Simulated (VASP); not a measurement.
# W16N in VASP: single point with PBE

Aim: the single point of W16N with PBE.

Everything below comes from runs of VASP 6.6.1. Logs are shortened: lines on timing, memory, paths and dates and some standing lists are left out, and cuts for length are marked.

## Step 1: The cell of the first run

The cell holds a slab with vacuum, 17 atoms: a = 6.367 Å, b = 6.367 Å, c = 20.143 Å, α = 90.00°, β = 90.00°, γ = 90.00°.

## Step 2: Single point, PBE

The input, INCAR:

```
ALGO = Normal
DIPOL = 0.5 0.5 0.325
EDIFF = 1E-6
ENCUT = 520
GGA = PE
IDIPOL = 3
ISIF = 2
ISMEAR = 0
LASPH = T
LCHARG = F
LDIPOL = T
LREAL = Auto
LWAVE = F
NBANDS = 128
NELM = 100
PREC = Accurate
SIGMA = 0.1
```

The input, KPOINTS:

```
k-points
0
Gamma
  4 4 1
```

The input, POSCAR:

```
W16N
1.0
    6.3673983408      0.0000000000      0.0000000000
    0.0000000000      6.3673983408      0.0000000000
    0.0000000000      0.0000000000     20.1425775155
W N
16 1
Direct
    0.2500000000      0.2500000000      0.1985843171
    0.2500000000      0.7500000000      0.1985843171
    0.7500000000      0.2500000000      0.1985843171
    0.7500000000      0.7500000000      0.1985843171
    0.0000000000      0.0000000000      0.2776134078
    0.0000000000      0.5000000000      0.2776134078
    0.5000000000      0.0000000000      0.2776134078
    0.5000000000      0.5000000000      0.2776134078
    0.2500000000      0.2500000000      0.3599451785
    0.2500000000      0.7500000000      0.3599451785
    0.7500000000      0.2500000000      0.3599451785
    0.7500000000      0.7500000000      0.3599451785
    0.0000000000      0.0000000000      0.4290700884
    0.0000000000      0.5000000000      0.4290700884
    0.5000000000      0.0000000000      0.4290700884
    0.5000000000      0.5000000000      0.4290700884
    0.1875000000      0.1875000000      0.4677122764
```

Potentials or basis: VASP PAW PBE potentials, release 64 (W_sv, N).

On the command line:

```console
cat potpaw_PBE.64/W_sv/POTCAR potpaw_PBE.64/N/POTCAR > POTCAR
mpirun -np 1 vasp_std > vasp.out
```

OUTCAR:

```text
EDIFF = 1E-6
   ENCUT = 520
   GGA = PE
   ISIF = 2
   ISMEAR = 0
   LASPH = T
   LREAL = Auto
   NELM = 100
   PREC = Accurate

 ion  position               nearest neighbor table
   1  0.250  0.250  0.199-   5 2.76   6 2.76   7 2.76   8 2.76   2 3.18   3 3.18   2 3.18   3 3.18
                             9 3.25
   2  0.250  0.750  0.199-   5 2.76   6 2.76   7 2.76   8 2.76   1 3.18   4 3.18   1 3.18   4 3.18
                            10 3.25
   3  0.750  0.250  0.199-   5 2.76   6 2.76   7 2.76   8 2.76   1 3.18   4 3.18   4 3.18   1 3.18
                            11 3.25
   4  0.750  0.750  0.199-   5 2.76   6 2.76   7 2.76   8 2.76   2 3.18   3 3.18   3 3.18   2 3.18
                            12 3.25
   5  0.000  0.000  0.278-   1 2.76   2 2.76   3 2.76   4 2.76   9 2.80  10 2.80  11 2.80  12 2.80
                            13 3.05   7 3.18   6 3.18   6 3.18   7 3.18
   6  0.000  0.500  0.278-   1 2.76   2 2.76   3 2.76   4 2.76   9 2.80  10 2.80  11 2.80  12 2.80
                            14 3.05   8 3.18   5 3.18   5 3.18   8 3.18
   7  0.500  0.000  0.278-   1 2.76   2 2.76   3 2.76   4 2.76   9 2.80  10 2.80  11 2.80  12 2.80
                            15 3.05   8 3.18   5 3.18   8 3.18   5 3.18
   8  0.500  0.500  0.278-   1 2.76   2 2.76   3 2.76   4 2.76   9 2.80  10 2.80  11 2.80  12 2.80
                            16 3.05   7 3.18   6 3.18   7 3.18   6 3.18
   9  0.250  0.250  0.360-  17 2.24  14 2.65  15 2.65  16 2.65  13 2.65   6 2.80   7 2.80   8 2.80
                             5 2.80  11 3.18  10 3.18  10 3.18  11 3.18   1 3.25
  10  0.250  0.750  0.360-  13 2.65  14 2.65  15 2.65  16 2.65   5 2.80   6 2.80   7 2.80   8 2.80
                             9 3.18  12 3.18   9 3.18  12 3.18   2 3.25
  11  0.750  0.250  0.360-  13 2.65  14 2.65  15 2.65  16 2.65   5 2.80   6 2.80   7 2.80   8 2.80
                             9 3.18  12 3.18  12 3.18   9 3.18   3 3.25
  12  0.750  0.750  0.360-  13 2.65  14 2.65  15 2.65  16 2.65   5 2.80   6 2.80   7 2.80   8 2.80
                            10 3.18  11 3.18  11 3.18  10 3.18   4 3.25
  13  0.000  0.000  0.429-  17 1.86  10 2.65  11 2.65  12 2.65   9 2.65   5 3.05  15 3.18  14 3.18
                            14 3.18  15 3.18
  14  0.000  0.500  0.429-  17 2.45  10 2.65  11 2.65  12 2.65   9 2.65   6 3.05  16 3.18  13 3.18
                            13 3.18  16 3.18
  15  0.500  0.000  0.429-  17 2.45  10 2.65  11 2.65  12 2.65   9 2.65   7 3.05  16 3.18  13 3.18
                            16 3.18  13 3.18
  16  0.500  0.500  0.429-   9 2.65  10 2.65  11 2.65  12 2.65   8 3.05  14 3.18  15 3.18  15 3.18
                            14 3.18
  17  0.188  0.188  0.468-  13 1.86   9 2.24  14 2.45  15 2.45

  LATTYP: Found a simple tetragonal cell.
 ALAT       =     6.3673983408
 C/A-ratio  =     3.1633920853

  Lattice vectors:

 A1 = (   6.3673983408,   0.0000000000,   0.0000000000)
 A2 = (   0.0000000000,   6.3673983408,   0.0000000000)
 A3 = (   0.0000000000,   0.0000000000,  20.1425775155)

Analysis of symmetry for initial positions (statically):
=====================================================================
 Subroutine PRICEL returns:
 Original cell was already a primitive cell.

 Routine SETGRP: Setting up the symmetry group for a
 simple tetragonal supercell.

 Subroutine GETGRP returns: Found  2 space group operations
 (whereof  2 operations were pure point group operations)
 out of a pool of 16 trial point group operations.

The static configuration has the point symmetry C_1h.

Analysis of symmetry for dynamics (positions and initial velocities):
=====================================================================
 Subroutine PRICEL returns:
 Original cell was already a primitive cell.

 Routine SETGRP: Setting up the symmetry group for a
 simple tetragonal supercell.

 Subroutine GETGRP returns: Found  2 space group operations
 (whereof  2 operations were pure point group operations)
 out of a pool of 16 trial point group operations.

The dynamic configuration has the point symmetry C_1h.

 Subroutine INISYM returns: Found  2 space group operations
 (whereof  2 operations are pure point group operations),
 and found     1 'primitive' translations

----------------------------------------------------------------------------------------

                                     Primitive cell

  volume of cell :     816.6559

  direct lattice vectors                    reciprocal lattice vectors
     6.367398341  0.000000000  0.000000000     0.157050014  0.000000000  0.000000000
     0.000000000  6.367398341  0.000000000     0.000000000  0.157050014  0.000000000
     0.000000000  0.000000000 20.142577516     0.000000000  0.000000000  0.049646079

  length of vectors
     6.367398341  6.367398341 20.142577516     0.157050014  0.157050014  0.049646079

  position of ions in fractional coordinates (direct lattice)
     0.250000000  0.250000000  0.198584317
     0.250000000  0.750000000  0.198584317
     0.750000000  0.250000000  0.198584317
     0.750000000  0.750000000  0.198584317
     0.000000000  0.000000000  0.277613408
     0.000000000  0.500000000  0.277613408
[... 9 lines left out ...]
     0.500000000  0.500000000  0.429070088
     0.187500000  0.187500000  0.467712276

  ion indices of the primitive-cell ions
   primitive index   ion index
                 1           1
                 2           2
                 3           3
                 4           4
                 5           5
                 6           6
[... 9 lines left out ...]
                16          16
                17          17

----------------------------------------------------------------------------------------

 KPOINTS: k-points

Automatic generation of k-mesh.
 Grid dimensions read from file:
 generate k-points for:    4    4    1

 Generating k-lattice:

  Cartesian coordinates                     Fractional coordinates (reciprocal lattice)
     0.039262504  0.000000000  0.000000000     0.250000000  0.000000000  0.000000000
     0.000000000  0.039262504  0.000000000     0.000000000  0.250000000  0.000000000
     0.000000000  0.000000000  0.049646079     0.000000000  0.000000000  1.000000000

  Length of vectors
     0.039262504  0.039262504  0.049646079

  Shift w.r.t. Gamma in fractional coordinates (k-lattice)
     0.000000000  0.000000000  0.000000000

 Subroutine IBZKPT returns following result:
 ===========================================

 Found      7 irreducible k-points:

 Following reciprocal coordinates:
            Coordinates               Weight
  0.000000  0.000000  0.000000      1.000000
  0.250000  0.000000  0.000000      4.000000
  0.500000  0.000000  0.000000      2.000000
  0.250000  0.250000  0.000000      2.000000
 -0.250000  0.250000  0.000000      2.000000
  0.500000  0.250000  0.000000      4.000000
  0.500000  0.500000  0.000000      1.000000
   k-points           NKPTS =      7   k-points in BZ     NKDIM =      7   number of bands    NBANDS=    128
   number of dos      NEDOS =    301   number of ions     NIONS =     17
   total plane-waves  NPLWV = 345600
   dimension x,y,z NGX =    48 NGY =   48 NGZ =  150
   dimension x,y,z NGXF=    96 NGYF=   96 NGZF=  300
   ions per type =              16   1
   NGX,Y,Z   is equivalent  to a cutoff of  12.53, 12.53, 12.38 a.u.
   NGXF,Y,Z  is equivalent  to a cutoff of  25.06, 25.06, 24.76 a.u.
 SYSTEM =  unknown system
   PREC   = accura    normal or accurate (medium, high low for compatibility)
   ISTART =      0    job   : 0-new  1-cont  2-samecut
   ICHARG =      2    charge: 1-file 2-atom 10-const
   ISPIN  =      1    spin polarized calculation?
   LNONCOLLINEAR =      F non collinear calculations
   LSORBIT =      F    spin-orbit coupling
   LASPH  =      T    aspherical Exc in radial PAW
   ENCUT  =  520.0 eV  38.22 Ry    6.18 a.u.  11.84 11.84 37.45*2*pi/ulx,y,z
   NELM   =    100;   NELMIN=  2; NELMDL= -5     # of ELM steps
   EDIFF  = 0.1E-05   stopping-criterion for ELM
   LREAL  =      T    real-space projection
   EDIFFG = 0.1E-04   stopping-criterion for IOM
   NSW    =      0    number of steps for IOM
   IBRION =     -1    ionic relax: 0-MD 1-quasi-New 2-CG
   NFREE  =      0    steps in history (QN), initial steepest desc. (CG)
   ISIF   =      2    stress and relaxation
   ISYM   =      2    0-nonsym 1-usesym 2-fastsym
   POTIM  = 0.5000    time-step for ionic-motion
   TEBEG  =    0.0;   TEEND  =   0.0 temperature during run
   PSTRESS=    0.0 pullay stress
   NELECT =     229.0000    total number of electrons
   NUPDOWN=      -1.0000    fix difference up-down
   EMIN   =  10.00;   EMAX   =-10.00  energy-range for DOS
   EFERMI =   0.00;   METHOD = LEGACY
   ISMEAR =     0;   SIGMA  =   0.10  broadening in eV -4-tet -1-fermi 0-gaus
   EFERMI_NEDOS =   21; number of points for ismear=-14 and -15
   IALGO  =     38    algorithm
   IMIX   =      4    mixing-type and parameters
     AMIX     =   0.40;   BMIX     =  1.00
     AMIX_MAG =   1.60;   BMIX_MAG =  1.00
  volume/ion in A,a.u.               =      48.04       324.18
  Fermi-wavevector in a.u.,A,eV,Ry     =   1.071536  2.024910 15.622079  1.148190
  Thomas-Fermi vector in A             =   2.207280
   LORBIT       =      0    0 simple, 1 ext, 2 COOP (PROOUT), +10 PAW based schemes
   GGA     = PE    functional components
   LHFCALC =     F    Hartree Fock is set to
   AEXX    =    0.0000 exact exchange contribution
   IVDW    =     0    specifies the selected vdW correction
   LEPSILON=     F    determine dielectric tensor
   LRPA    =     F    only Hartree local field effects (RPA)
 non-spin polarized calculation
 Gauss-broadening in eV      SIGMA  =   0.10
  energy-cutoff  :      520.00
  volume of cell :      816.66
 maximum number of plane-waves:     22040
   NGX = 23   NGY = 23   NGZ = 75

 dipolmoment           0.000000      0.000000      0.922689 electrons x Angstroem

 number of electron     228.9999964 magnetization

 dipolmoment           0.000000      0.000000     -0.024764 electrons x Angstroem

 Free energy of the ion-electron system (eV)
  ---------------------------------------------------
  ext. energy  EPLUGINS =         0.00000000
  ---------------------------------------------------
  free energy    TOTEN  =      -196.10964473 eV

  energy without entropy =     -196.01793817  energy(sigma->0) =     -196.06379145

 E-fermi :   0.8358     XC(G=0):  -5.4908

 val. band max:        0.8317468434   @ k =   0.2500   0.2500   0.0000
 cond. band min:       0.8981954262   @ k =  -0.2500   0.2500   0.0000
 fundamental gap:      0.0664485828
 Fermi energy:         0.8358046139

 k-point     1 :       0.0000    0.0000    0.0000
  band No.  band energies     occupation
      1     -73.1234      2.00000
      2     -73.0684      2.00000
      3     -73.0489      2.00000
      4     -73.0159      2.00000
      5     -73.0118      2.00000
      6     -73.0021      2.00000
[... 118 lines left out ...]
    125       2.5003      0.00000
    126       2.5968      0.00000

 k-point     2 :       0.2500    0.0000    0.0000
  band No.  band energies     occupation
      1     -73.1191      2.00000
      2     -73.0676      2.00000
      3     -73.0507      2.00000
      4     -73.0268      2.00000
      5     -73.0087      2.00000
      6     -73.0058      2.00000
[... 763 lines left out ...]
    125       2.0505      0.00000
    126       2.2235      0.00000
 [bands above 126 left out]

------------------------ aborting loop because EDIFF is reached ----------------------------------------

 vacuum level on the upper side and lower side of the slab       (xc-potential included)        -0.187        -0.103

  FORCE on cell =-STRESS in cart. coord.  units (eV):
  Direction    XX          YY          ZZ          XY          YZ          ZX
  --------------------------------------------------------------------------------------
  -------------------------------------------------------------------------------------
  Total      -23.0244081    -23.0244081     -9.2784793      2.9423513      1.6984654      1.6984667
  in kB      -45.1710279    -45.1710279    -18.2032234      5.7725276      3.3321781      3.3321807
  external PRESSURE =     -36.1817598 kB  Pullay stress =       0.0000000 kB

 VOLUME and BASIS-vectors are now :
 -----------------------------------------------------------------------------
  energy-cutoff  :      520.00
  volume of cell :      816.66
      direct lattice vectors                 reciprocal lattice vectors
     6.367398341  0.000000000  0.000000000     0.157050014  0.000000000  0.000000000
     0.000000000  6.367398341  0.000000000     0.000000000  0.157050014  0.000000000
     0.000000000  0.000000000 20.142577516     0.000000000  0.000000000  0.049646079

 POSITION                                       TOTAL-FORCE (eV/Angst)
 -----------------------------------------------------------------------------------
      1.59185      1.59185      4.00000         0.009524      0.009524      2.217896
      1.59185      4.77555      4.00000         0.105107     -0.055092      2.028590
      4.77555      1.59185      4.00000        -0.055092      0.105107      2.028590
      4.77555      4.77555      4.00000        -0.053875     -0.053875      1.990594
      0.00000      0.00000      5.59185         0.004198      0.004198     -1.807558
      0.00000      3.18370      5.59185        -0.003712      0.046338     -2.144896
[... 9 lines left out ...]
      3.18370      3.18370      8.64258        -0.119167     -0.119167      0.066191
      1.19389      1.19389      9.42093         1.859000      1.859000      0.119850
 -----------------------------------------------------------------------------------
    total drift:                               -0.000379     -0.000379      0.007351

  FREE ENERGIE OF THE ION-ELECTRON SYSTEM (eV)
  ---------------------------------------------------
  free  energy   TOTEN  =      -196.1096447348 eV

  energy  without entropy=     -196.0179381653  energy(sigma->0) =     -196.06379145

 vacuum level on the upper side and lower side of the slab         4.784         4.862
```

Run time: 36 min. Hardware: 1 thread of Intel Xeon 8481C, shared host; peak memory 0.96 GiB.

Results:

| Property | Result |
| --- | --- |
| Free energy | -196.1096 eV |
| Largest force | 2.632 eV/Å |
| Band gap on the k mesh | zero (an odd number of electrons rules out a gap without spin polarisation) |

Forces on the atoms (eV/Å):
```
W    0.010  0.010  2.218
W    0.105 -0.055  2.029
W   -0.055  0.105  2.029
W   -0.054 -0.054  1.991
W    0.004  0.004 -1.808
W   -0.004  0.046 -2.145
W    0.046 -0.004 -2.145
W    0.194  0.194 -2.200
W    0.363  0.363 -1.211
W    0.142 -0.457 -0.465
W   -0.457  0.142 -0.465
W   -0.775 -0.775 -0.667
W   -1.035 -1.035  0.956
W    0.439 -0.663  0.848
W   -0.663  0.439  0.848
W   -0.119 -0.119  0.066
N    1.859  1.859  0.120
```

Levels at points of the mesh, in eV from the Fermi level:
```csv
k point,band 111,band 112,band 113,band 114,band 115,band 116,band 117,band 118,band 119,band 120
"(0.00, 0.00, 0.00)",-0.24,-0.23,-0.08,-0.08,0.32,0.37,0.39,0.80,0.90,0.94
"(0.50, 0.00, 0.00)",-0.24,-0.20,-0.16,-0.13,-0.08,-0.02,0.36,0.75,0.78,0.81
"(0.50, 0.50, 0.00)",-0.62,-0.23,-0.17,-0.05,-0.04,-0.03,-0.03,0.25,0.33,0.41
```

Caveat: spin-orbit coupling is left out, which moves the levels of the heavy elements.

The gap in the log of VASP goes by the Fermi energy; the results here count the filled bands.